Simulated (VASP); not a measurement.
# BaTe (P6_3/mmc) in VASP: a series of runs

Aim: see how the results for BaTe move with the level of theory and the settings. Levels: PBE, r2SCAN. Tasks: single point.

All numbers are computed with VASP 6.6.1; they aren't measurements. Logs are shortened: lines on timing, memory, paths and dates and some standing lists are left out, and cuts for length are marked.

## Step 1: The cell of the first run

Symmetry: P6_3/mmc, No. 194, hexagonal system. The conventional cell has a = 6.031 Å, b = 6.031 Å, c = 7.073 Å, α = 90.00°, β = 90.00°, γ = 120.00°. Within 4.6 Å of Ba (site symmetry -6m2) lie 5 Te at 3.48 to 3.54 Å. Te (site symmetry -6m2) has 5 Ba at 3.48 to 3.54 Å within 4.6 Å.

## Step 2: Single point, PBE (55.71 Å³/atom)

INCAR reads:

```
ALGO = Normal ; EDIFF = 1E-6
ENCUT = 520 ; GGA = PE
ISIF = 2 ; ISMEAR = 0
LASPH = True ; LCHARG = True
LELF = True ; LREAL = False
LVHAR = True ; LWAVE = False
NBANDS = 24 ; NELM = 80
PREC = Accurate ; SIGMA = 0.01
```

KPOINTS reads:

```
k-points
0
Gamma
  6 6 4
```

POSCAR reads:

```
BaTe
1.0
    6.0313170419      0.0000000000      0.0000000000
   -3.0156585210      5.2232737766      0.0000000000
    0.0000000000      0.0000000000      7.0730337949
Ba Te
2 2
Direct
    0.3333333333      0.6666666667     -0.0624967047
    0.6666666667      0.3333333333      0.4375032953
    0.3333333333      0.6666666667      0.4374967047
    0.6666666667      0.3333333333      0.9374967047
```

Potentials or basis: VASP PAW PBE potentials, release 64 (Ba_sv, Te).

Launch:

```sh
> cat potpaw_PBE.64/Ba_sv/POTCAR potpaw_PBE.64/Te/POTCAR > POTCAR
> mpirun -np 1 vasp_std > vasp.out
```

OUTCAR:

```text
EDIFF = 1E-6
   ENCUT = 520
   GGA = PE
   ISIF = 2
   ISMEAR = 0
   LASPH = True
   LREAL = False
   NELM = 80
   PREC = Accurate

 ion  position               nearest neighbor table
   1  0.333  0.667  0.938-   4 3.48   4 3.48   4 3.48   3 3.54   3 3.54
   2  0.667  0.333  0.438-   3 3.48   3 3.48   3 3.48   4 3.54   4 3.54
   3  0.333  0.667  0.437-   2 3.48   2 3.48   2 3.48   1 3.54   1 3.54
   4  0.667  0.333  0.937-   1 3.48   1 3.48   1 3.48   2 3.54   2 3.54

  LATTYP: Found a hexagonal cell.
 ALAT       =     6.0313170419
 C/A-ratio  =     1.1727179563

  Lattice vectors:

 A1 = (   6.0313170419,   0.0000000000,   0.0000000000)
 A2 = (  -3.0156585210,   5.2232737766,   0.0000000000)
 A3 = (   0.0000000000,   0.0000000000,   7.0730337949)

Analysis of symmetry for initial positions (statically):
=====================================================================
 Subroutine PRICEL returns:
 Original cell was already a primitive cell.

 Routine SETGRP: Setting up the symmetry group for a
 hexagonal supercell.

 Subroutine GETGRP returns: Found 12 space group operations
 (whereof  6 operations were pure point group operations)
 out of a pool of 24 trial point group operations.

The static configuration has the point symmetry C_3v.
 The point group associated with its full space group is C_6v.

Analysis of symmetry for dynamics (positions and initial velocities):
=====================================================================
 Subroutine PRICEL returns:
 Original cell was already a primitive cell.

 Routine SETGRP: Setting up the symmetry group for a
 hexagonal supercell.

 Subroutine GETGRP returns: Found 12 space group operations
 (whereof  6 operations were pure point group operations)
 out of a pool of 24 trial point group operations.

The dynamic configuration has the point symmetry C_3v.
 The point group associated with its full space group is C_6v.

 Subroutine INISYM returns: Found 12 space group operations
 (whereof  6 operations are pure point group operations),
 and found     1 'primitive' translations

----------------------------------------------------------------------------------------

                                     Primitive cell

  volume of cell :     222.8233

  direct lattice vectors                    reciprocal lattice vectors
     6.031317042  0.000000000  0.000000000     0.165801266  0.095725405  0.000000000
    -3.015658521  5.223273777  0.000000000     0.000000000  0.191450811  0.000000000
     0.000000000  0.000000000  7.073033795     0.000000000  0.000000000  0.141382048

  length of vectors
     6.031317042  6.031317042  7.073033795     0.191450811  0.191450811  0.141382048

  position of ions in fractional coordinates (direct lattice)
     0.333333333  0.666666667  0.937503295
     0.666666667  0.333333333  0.437503295
     0.333333333  0.666666667  0.437496705
     0.666666667  0.333333333  0.937496705

  ion indices of the primitive-cell ions
   primitive index   ion index
                 1           1
                 2           2
                 3           3
                 4           4

----------------------------------------------------------------------------------------

 KPOINTS: k-points

Automatic generation of k-mesh.
 Grid dimensions read from file:
 generate k-points for:    6    6    4

 Generating k-lattice:

  Cartesian coordinates                     Fractional coordinates (reciprocal lattice)
     0.027633544  0.015954234  0.000000000     0.166666667  0.000000000  0.000000000
     0.000000000  0.031908468  0.000000000     0.000000000  0.166666667  0.000000000
     0.000000000  0.000000000  0.035345512     0.000000000  0.000000000  0.250000000

  Length of vectors
     0.031908468  0.031908468  0.035345512

  Shift w.r.t. Gamma in fractional coordinates (k-lattice)
     0.000000000  0.000000000  0.000000000

 Subroutine IBZKPT returns following result:
 ===========================================

 Found     21 irreducible k-points:

 Following reciprocal coordinates:
            Coordinates               Weight
  0.000000  0.000000  0.000000      1.000000
  0.166667 -0.000000  0.000000      6.000000
  0.333333 -0.000000  0.000000      6.000000
  0.500000  0.000000  0.000000      3.000000
  0.166667  0.166667  0.000000      6.000000
  0.333333  0.166667  0.000000     12.000000
[... 13 lines left out ...]
  0.333333  0.166667  0.500000     12.000000
  0.333333  0.333333  0.500000      2.000000
   k-points           NKPTS =     21   k-points in BZ     NKDIM =     21   number of bands    NBANDS=     24
   number of dos      NEDOS =    301   number of ions     NIONS =      4
   total plane-waves  NPLWV = 124416
   dimension x,y,z NGX =    48 NGY =   48 NGZ =   54
   dimension x,y,z NGXF=    96 NGYF=   96 NGZF=  108
   ions per type =               2   2
   NGX,Y,Z   is equivalent  to a cutoff of  13.23, 13.23, 12.69 a.u.
   NGXF,Y,Z  is equivalent  to a cutoff of  26.46, 26.46, 25.38 a.u.
 SYSTEM =  unknown system
   PREC   = accura    normal or accurate (medium, high low for compatibility)
   ISTART =      0    job   : 0-new  1-cont  2-samecut
   ICHARG =      2    charge: 1-file 2-atom 10-const
   ISPIN  =      1    spin polarized calculation?
   LNONCOLLINEAR =      F non collinear calculations
   LSORBIT =      F    spin-orbit coupling
   LASPH  =      T    aspherical Exc in radial PAW
   ENCUT  =  520.0 eV  38.22 Ry    6.18 a.u.  11.21 11.21 13.15*2*pi/ulx,y,z
   NELM   =     80;   NELMIN=  2; NELMDL= -5     # of ELM steps
   EDIFF  = 0.1E-05   stopping-criterion for ELM
   LREAL  =      F    real-space projection
   EDIFFG = 0.1E-04   stopping-criterion for IOM
   NSW    =      0    number of steps for IOM
   IBRION =     -1    ionic relax: 0-MD 1-quasi-New 2-CG
   NFREE  =      0    steps in history (QN), initial steepest desc. (CG)
   ISIF   =      2    stress and relaxation
   ISYM   =      2    0-nonsym 1-usesym 2-fastsym
   POTIM  = 0.5000    time-step for ionic-motion
   TEBEG  =    0.0;   TEEND  =   0.0 temperature during run
   PSTRESS=    0.0 pullay stress
   NELECT =      32.0000    total number of electrons
   NUPDOWN=      -1.0000    fix difference up-down
   EMIN   =  10.00;   EMAX   =-10.00  energy-range for DOS
   EFERMI =   0.00;   METHOD = LEGACY
   ISMEAR =     0;   SIGMA  =   0.01  broadening in eV -4-tet -1-fermi 0-gaus
   EFERMI_NEDOS =   21; number of points for ismear=-14 and -15
   IALGO  =     38    algorithm
   IMIX   =      4    mixing-type and parameters
     AMIX     =   0.40;   BMIX     =  1.00
     AMIX_MAG =   1.60;   BMIX_MAG =  1.00
  volume/ion in A,a.u.               =      55.71       375.92
  Fermi-wavevector in a.u.,A,eV,Ry     =   0.857310  1.620081 10.000018  0.734981
  Thomas-Fermi vector in A             =   1.974344
   LORBIT       =      0    0 simple, 1 ext, 2 COOP (PROOUT), +10 PAW based schemes
   GGA     = PE    functional components
   LHFCALC =     F    Hartree Fock is set to
   AEXX    =    0.0000 exact exchange contribution
   IVDW    =     0    specifies the selected vdW correction
   LEPSILON=     F    determine dielectric tensor
   LRPA    =     F    only Hartree local field effects (RPA)
 non-spin polarized calculation
 Gauss-broadening in eV      SIGMA  =   0.01
  energy-cutoff  :      520.00
  volume of cell :      222.82
 maximum number of plane-waves:      6044
 NGX is ok and might be reduce to    48

 number of electron      32.0000000 magnetization

 Free energy of the ion-electron system (eV)
  ---------------------------------------------------
  ext. energy  EPLUGINS =         0.00000000
  ---------------------------------------------------
  free energy    TOTEN  =       -16.77382249 eV

  energy without entropy =      -16.77382249  energy(sigma->0) =      -16.77382249

 E-fermi :   0.9145     XC(G=0):  -6.9740

 val. band max:        0.8667231809   @ k =   0.0000   0.0000   0.0000
 cond. band min:       2.8035056432   @ k =   0.3333   0.3333   0.0000
 fundamental gap:      1.9367824623
 Fermi energy:         0.9144600741

 k-point     1 :       0.0000    0.0000    0.0000
  band No.  band energies     occupation
      1     -26.4732      2.00000
      2     -26.4611      2.00000
      3     -11.7394      2.00000
      4     -11.7081      2.00000
      5     -11.7081      2.00000
      6     -11.6505      2.00000
[... 16 lines left out ...]
     23       5.3434      0.00000
     24       6.0727      0.00000

 k-point     2 :       0.1667   -0.0000    0.0000
  band No.  band energies     occupation
      1     -26.4723      2.00000
      2     -26.4616      2.00000
      3     -11.7302      2.00000
      4     -11.7287      2.00000
      5     -11.7129      2.00000
      6     -11.6768      2.00000
[... 16 lines left out ...]
     23       5.4925      0.00000
     24       5.5580      0.00000

 k-point     3 :       0.3333   -0.0000    0.0000
  band No.  band energies     occupation
      1     -26.4701      2.00000
      2     -26.4631      2.00000
      3     -11.7684      2.00000
      4     -11.7275      2.00000
      5     -11.7218      2.00000
      6     -11.7068      2.00000
[... 16 lines left out ...]
     23       5.2372      0.00000
     24       5.4857      0.00000

 k-point     4 :       0.5000    0.0000    0.0000
  band No.  band energies     occupation
      1     -26.4684      2.00000
      2     -26.4644      2.00000
      3     -11.7875      2.00000
      4     -11.7521      2.00000
      5     -11.7260      2.00000
      6     -11.6883      2.00000
[... 16 lines left out ...]
     23       5.3736      0.00000
     24       5.6236      0.00000

 k-point     5 :       0.1667    0.1667    0.0000
  band No.  band energies     occupation
      1     -26.4707      2.00000
      2     -26.4627      2.00000
      3     -11.7551      2.00000
      4     -11.7267      2.00000
      5     -11.7136      2.00000
      6     -11.7105      2.00000
[... 16 lines left out ...]
     23       5.2706      0.00000
     24       5.4335      0.00000

 k-point     6 :       0.3333    0.1667    0.0000
  band No.  band energies     occupation
      1     -26.4684      2.00000
      2     -26.4644      2.00000
      3     -11.7794      2.00000
      4     -11.7540      2.00000
      5     -11.7304      2.00000
      6     -11.6884      2.00000
[... 16 lines left out ...]
     23       5.3712      0.00000
     24       5.4036      0.00000
[... 298 lines left out ...]
 k-point    18 :       0.5000    0.0000    0.5000
  band No.  band energies     occupation
      1     -26.4664      2.00000
      2     -26.4664      2.00000
      3     -11.8606      2.00000
      4     -11.8606      2.00000
      5     -11.6882      2.00000
      6     -11.6882      2.00000
[... 16 lines left out ...]
     23       5.2850      0.00000
     24       5.2850      0.00000

 k-point    19 :       0.1667    0.1667    0.5000
  band No.  band energies     occupation
      1     -26.4667      2.00000
      2     -26.4667      2.00000
      3     -11.8189      2.00000
      4     -11.8189      2.00000
      5     -11.6864      2.00000
      6     -11.6864      2.00000
[... 16 lines left out ...]
     23       5.3393      0.00000
     24       5.3393      0.00000

 k-point    20 :       0.3333    0.1667    0.5000
  band No.  band energies     occupation
      1     -26.4664      2.00000
      2     -26.4664      2.00000
      3     -11.8584      2.00000
      4     -11.8584      2.00000
      5     -11.6923      2.00000
      6     -11.6923      2.00000
[... 16 lines left out ...]
     23       5.5078      0.00000
     24       5.5078      0.00000

 k-point    21 :       0.3333    0.3333    0.5000
  band No.  band energies     occupation
      1     -26.4663      2.00000
      2     -26.4663      2.00000
      3     -11.8686      2.00000
      4     -11.8686      2.00000
      5     -11.6975      2.00000
      6     -11.6975      2.00000
[... 16 lines left out ...]
     23       5.6694      0.00000
     24       5.6694      0.00000

------------------------ aborting loop because EDIFF is reached ----------------------------------------

  FORCE on cell =-STRESS in cart. coord.  units (eV):
  Direction    XX          YY          ZZ          XY          YZ          ZX
  --------------------------------------------------------------------------------------
  -------------------------------------------------------------------------------------
  Total       -0.5182386     -0.5182386     -0.6297821      0.0000000     -0.0000000      0.0000000
  in kB       -3.7263155     -3.7263155     -4.5283522      0.0000000     -0.0000000      0.0000000
  external PRESSURE =      -3.9936611 kB  Pullay stress =       0.0000000 kB

 VOLUME and BASIS-vectors are now :
 -----------------------------------------------------------------------------
  energy-cutoff  :      520.00
  volume of cell :      222.82
      direct lattice vectors                 reciprocal lattice vectors
     6.031317042  0.000000000  0.000000000     0.165801266  0.095725405  0.000000000
    -3.015658521  5.223273777  0.000000000     0.000000000  0.191450811  0.000000000
     0.000000000  0.000000000  7.073033795     0.000000000  0.000000000  0.141382048

 POSITION                                       TOTAL-FORCE (eV/Angst)
 -----------------------------------------------------------------------------------
     -0.00000      3.48218      6.63099         0.000000     -0.000000     -0.000149
      3.01566      1.74109      3.09448        -0.000000      0.000000     -0.000149
     -0.00000      3.48218      3.09443        -0.000000      0.000000      0.000149
      3.01566      1.74109      6.63095         0.000000     -0.000000      0.000149
 -----------------------------------------------------------------------------------
    total drift:                               -0.000000      0.000000      0.000030

  FREE ENERGIE OF THE ION-ELECTRON SYSTEM (eV)
  ---------------------------------------------------
  free  energy   TOTEN  =       -16.7738224946 eV

  energy  without entropy=      -16.7738224946  energy(sigma->0) =      -16.77382249
```

It took 2 min on 1 thread of Intel Xeon Platinum 8488C (Sapphire Rapids), shared host; peak memory 0.4 GiB.

What came out:

* Free energy: -16.7738 eV
* Pressure: -0.4 GPa
* Band gap on the k mesh: 1.94 eV (least direct gap 2.21 eV)

Caveat: the structure was generated, so it needn't be the stable form of BaTe; spin-orbit coupling is left out, which moves the levels of the heavy elements.

## Step 3: Single point, PBE (57.33 Å³/atom)

This run uses another cell than the first one, of 57.33 Å³/atom.

INCAR reads:

```
SYSTEM = BaTe
PREC     = Accurate       ! precision mode
ENCUT    = 520            ! plane-wave cutoff, eV
EDIFF    = 1E-7           ! SCF threshold, eV
ISMEAR   = 0              ! smearing method
SIGMA    = 0.01           ! smearing width, eV
LREAL    = .FALSE.        ! projectors in reciprocal space
LASPH    = .TRUE.         ! aspherical terms in the spheres
NELM     = 100            ! most SCF steps
ALGO     = Normal         ! electronic algorithm
ISIF     = 2              ! what is computed and relaxed
LWAVE    = .FALSE.        ! write WAVECAR
LCHARG   = .TRUE.         ! write CHGCAR
GGA      = PE             ! functional
LELF     = .TRUE.         ! ELF
LVHAR    = .TRUE.       
NBANDS   = 24             ! bands
```

KPOINTS reads:

```
Automatic mesh
0
G
  6 6 4
  0 0 0
```

POSCAR reads:

```
BaTe
1.0
    6.0893140329      0.0000000000      0.0000000000
   -3.0446570164      5.2735006441      0.0000000000
    0.0000000000      0.0000000000      7.1410479076
Ba Te
2 2
Direct
    0.3333333333      0.6666666667     -0.0624967047
    0.6666666667      0.3333333333      0.4375032953
    0.3333333333      0.6666666667      0.4374967047
    0.6666666667      0.3333333333      0.9374967047
```

Potentials or basis: VASP PAW PBE potentials, release 64 (Ba_sv, Te).

Launch:

```sh
> cat potpaw_PBE.64/Ba_sv/POTCAR potpaw_PBE.64/Te/POTCAR > POTCAR
> mpirun -np 1 vasp_std > vasp.out
```

It took 2 min on 1 thread of Intel Xeon Platinum 8488C (Sapphire Rapids), shared host; peak memory 0.41 GiB.

Results (log left out):

```
Free energy            : -16.7465 eV
Pressure               : -0.9 GPa
Band gap on the k mesh : 1.98 eV (least direct gap 2.24 eV)
```

Stress tensor (GPa, compression positive):
```
-0.88  0.00  0.00
 0.00 -0.88  0.00
 0.00  0.00 -1.07
```

Levels at points of the mesh, in eV from the valence-band top:
```tsv
k point	band 12	band 13	band 14	band 15	band 16	band 17	band 18	band 19	band 20	band 21
(0.00, 0.00, 0.00)	-0.98	-0.92	-0.83	-0.83	0.00	2.25	2.77	2.77	3.53	4.19
(0.50, 0.00, 0.00)	-0.93	-0.80	-0.72	-0.49	-0.35	2.38	2.76	2.92	3.76	3.77
(0.00, 0.00, 0.50)	-1.31	-0.98	-0.98	-0.98	-0.98	3.08	3.08	4.11	4.11	4.11
(0.50, 0.00, 0.50)	-1.65	-0.82	-0.82	-0.69	-0.69	3.10	3.10	3.79	3.79	4.30
```

Caveat: the structure was generated, so it needn't be the stable form of BaTe; spin-orbit coupling is left out, which moves the levels of the heavy elements. A k mesh can miss the band edges.

[end of part 1 of 2]
